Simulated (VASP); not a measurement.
BiMo (rocksalt type): electric field gradients with r2SCAN

Crystal: BiMo (rocksalt type).

```
Mo Bi
1.0
     0.00000    2.84448    2.84448
     2.84448    0.00000    2.84448
     2.84448    2.84448    0.00000
Mo Bi
1 1
Cartesian
  0.0000 0.0000 0.0000
  2.8445 2.8445 2.8445
```

```yaml
Program: VASP 6.6.1
Task: electric field gradients
Functional: r2SCAN
Potentials_or_basis: VASP PAW PBE potentials, release 64 (Mo_sv, Bi_d)
Cutoff: 440 eV
k_mesh: 12 × 12 × 12
Occupations: fermi-dirac, width 0.05 eV
Spin: no spin polarisation
Dipole_correction: no
Further_INCAR_settings: ALGO = Normal; EDIFF = 1e-08; NBANDS = 22
```

```
Pressure                                : -1.6 GPa
Band gap on the k mesh                  : zero (an odd number of electrons rules out a gap without spin polarisation)
Largest electric field gradient by atom : under 0.05 V/Å² on every atom
```

Levels at points of the mesh, in eV from the Fermi level:
```csv
k point,band 13,band 14,band 15,band 16,band 17,band 18
"(0.00, 0.00, 0.00)",-1.13,-0.63,-0.63,1.37,1.37,1.37
"(0.50, 0.00, 0.00)",-3.46,-0.08,-0.08,0.56,4.12,6.24
"(0.50, 0.50, 0.00)",-1.29,-1.29,-0.08,0.43,0.43,1.53
```

Wall time 6.1 min on 1 thread of Intel(R) Xeon(R) Processor (Emerald Rapids), on a shared host, peak memory 0.2 GiB.

Caveat: the PAW data sets were made with another functional, which shifts forces and pressure a little; spin-orbit coupling is left out, which moves the levels of the heavy elements.
